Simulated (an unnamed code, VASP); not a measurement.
## One calculation of ScAl19, two programs

The input INCAR:

```
PREC = Accurate ; ENCUT = 400
EDIFF = 1E-6 ; ISMEAR = 1
SIGMA = 0.1 ; LREAL = False
LASPH = True ; NELM = 120
ALGO = Normal ; ISIF = 2
LWAVE = False ; LCHARG = True
LDIPOL = True ; IDIPOL = 3
DIPOL = 0.5 0.5 0.500 ; GGA = PE
IVDW = 12 ; LELF = True
LVHAR = True ; LVACPOTAV = True
NBANDS = 50 ; GGA_COMPAT = False
NELMDL = -8
```

File KPOINTS:

```
regular mesh
0
Gamma
  9 9 1
```

POSCAR

```
ScAl19
1.0
    5.7145624455      0.0000000290      0.0000000000
   -2.8572812479      4.9489562348      0.0000000000
    0.0000000000      0.0000000000     21.3318491085
Al Sc
19 1
Direct
    0.0000000000      0.0000000000      0.2789409057
    0.0006541358      0.5003270679      0.2784879079
    0.4996729321      0.9993458642      0.2784879079
    0.4996729321      0.5003270679      0.2784879079
    0.3342610467      0.1671305234      0.3898354340
    0.3333333333      0.6666666667      0.3902035318
    0.8328694766      0.1671305234      0.3898354340
    0.8328694766      0.6657389533      0.3898354340
    0.6666666667      0.3333333333      0.4994404521
    0.6683613536      0.8341806768      0.4989561224
    0.1658193232      0.3316386464      0.4989561224
    0.1658193232      0.8341806768      0.4989561224
   -0.0029975418      0.4985012291      0.6085998786
    0.0000000000      0.0000000000      0.6113922928
    0.5014987709      0.4985012291      0.6085998786
    0.5014987709      0.0029975418      0.6085998786
    0.3323452810      0.1661726405      0.7235225533
    0.8338273595      0.6676547190      0.7235225533
    0.8338273595      0.1661726405      0.7235225533
    0.3333333333      0.6666666667      0.7217982804
```

Input for the unnamed code:

```yaml
crystal:
  lattice:
    - [5.7145624455, 2.9e-08, 0.0]
    - [-2.8572812479, 4.9489562348, 0.0]
    - [0.0, 0.0, 21.3318491085]
  atoms:
    - { symbol: Al, position: [0.0, 0.0, 0.2789409057] }
    - { symbol: Al, position: [0.0006541358, 0.5003270679, 0.2784879079] }
    - { symbol: Al, position: [0.4996729321, 0.9993458642, 0.2784879079] }
    - { symbol: Al, position: [0.4996729321, 0.5003270679, 0.2784879079] }
    - { symbol: Al, position: [0.3342610467, 0.1671305234, 0.389835434] }
    - { symbol: Al, position: [0.3333333333, 0.6666666667, 0.3902035318] }
    - { symbol: Al, position: [0.8328694766, 0.1671305234, 0.389835434] }
    - { symbol: Al, position: [0.8328694766, 0.6657389533, 0.389835434] }
    - { symbol: Al, position: [0.6666666667, 0.3333333333, 0.4994404521] }
    - { symbol: Al, position: [0.6683613536, 0.8341806768, 0.4989561224] }
    - { symbol: Al, position: [0.1658193232, 0.3316386464, 0.4989561224] }
    - { symbol: Al, position: [0.1658193232, 0.8341806768, 0.4989561224] }
    - { symbol: Al, position: [-0.0029975418, 0.4985012291, 0.6085998786] }
    - { symbol: Al, position: [0.0, 0.0, 0.6113922928] }
    - { symbol: Al, position: [0.5014987709, 0.4985012291, 0.6085998786] }
    - { symbol: Al, position: [0.5014987709, 0.0029975418, 0.6085998786] }
    - { symbol: Sc, position: [0.3333333333, 0.6666666667, 0.7217982804] }
    - { symbol: Al, position: [0.332345281, 0.1661726405, 0.7235225533] }
    - { symbol: Al, position: [0.8338273595, 0.667654719, 0.7235225533] }
    - { symbol: Al, position: [0.8338273595, 0.1661726405, 0.7235225533] }
basis:
  ecutwfc: 420
kpoints:
  mp_grid: { grid: [9, 9, 1] }
hamiltonian:
  xc: pbe
  dispersion: d3bj
  pseudopotentials: { kind: paw, paw: { folder: soft_1 } }
scf:
  occupations: { method: methfessel_paxton, width: 0.1 }
  n_extra_bands: 18
  max_iter: 160
output:
  forces: true
  eigenvalues: true
efield:
  axis: 3
  dipole_correction: true
```

Alike in both runs: task single point; functional PBE; dispersion D3(BJ); k mesh 9 × 9 × 1; occupations methfessel-paxton of order 1, width 0.1 eV; no spin polarisation.

|  | VASP | unnamed code |
| --- | --- | --- |
| version | VASP 6.6.1 | unnamed code |
| potentials or method | VASP PAW PBE potentials, release 64 (Al, Sc_sv) | scalar-relativistic, plane waves, PAW |
| plane-wave cutoff (eV) | 400 | 420 |
| valence electrons in the cell | 68 | 68 |

```tsv
	VASP	unnamed code	unnamed code less VASP
gap on the k mesh at the Fermi level (eV)	none	none	-
rms of the force components (eV/Å)	0.037	0.037	0.0000
```

A gap of «none» marks a metal or a gap that the smearing closes. The unnamed code's warnings: vacuum density over bound.

How long it took:

- unnamed code: 12 s of wall time on 4 threads of an Intel Xeon Platinum 8259CL (Skylake/Cascade Lake), started by `dft run input.yaml --threads 4 --pin off --max-ram 12288MiB --backend cpu --events-out ev --progress --plain --runs-dir out`.

Each time is that of a single run on a host shared with other jobs, which can slow it. A time includes anything else that the run computed. The unnamed code was a development build. These times show the scale of the cost.
